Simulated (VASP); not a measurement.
Here is a VASP 6.6.1 calculation.

INCAR

```
SYSTEM = SnSe5
PREC = Accurate
ENCUT = 600
EDIFF = 1E-7
ISMEAR = 0
SIGMA = 0.1
LREAL = .False.
LASPH = .True.
NELM = 60
ALGO = Fast
ISIF = 3
LWAVE = .False.
LCHARG = .False.
GGA = PE
IBRION = 2
NSW = 100
EDIFFG = -0.01
```

Contents of KPOINTS:

```
Automatic mesh
0
Gamma
  6 6 10
  0 0 0
```

File POSCAR:

```
SnSe5
1.0
    6.5932117961      0.0000000000      0.0000000000
   -3.2966058981      5.7098889080      0.0000000000
    0.0000000000      0.0000000000      3.8423131853
Sn Se
1 5
Direct
    0.0000000000      0.0000000000      0.0000000000
    0.6558230446      0.0000000000      0.5000000000
    0.6666666667      0.3333333333      0.0000000000
    0.3441769554      0.3441769554      0.5000000000
    0.0000000000      0.6558230446      0.5000000000
    0.3333333333      0.6666666667      0.0000000000
```

Potentials or basis: VASP PAW PBE potentials, release 64 (Sn_d, Se).

Run with:

```sh
$ cat potpaw_PBE.64/Sn_d/POTCAR potpaw_PBE.64/Se/POTCAR > POTCAR
$ mpirun -np 1 vasp_std > vasp.out
```

Q: Estimate the relaxed cell.

A: a = 6.467 Å, b = 6.467 Å, c = 3.920 Å, α = 90.00°, β = 90.00°, γ = 120.00°.

Q: What does it give for the relaxed volume?

A: 23.66 Å³/atom.

Final structure:
```xyz
6
Lattice="6.4668 0.0000 0.0000 -3.2334 5.6004 0.0000 0.0000 0.0000 3.9196" Properties=species:S:1:pos:R:3 pbc="T T T"
Sn    0.0000    0.0000    0.0000
Se    4.2046    0.0000    1.9598
Se    3.2334    1.8668    0.0000
Se    1.1311    1.9591    1.9598
Se    4.3645    3.6413    1.9598
Se    0.0000    3.7336    0.0000
```

The PBE cell relaxation behind this (6 atoms in its input) took 21 min on one MPI rank of virtual AMD Turin. The host was shared with other jobs.
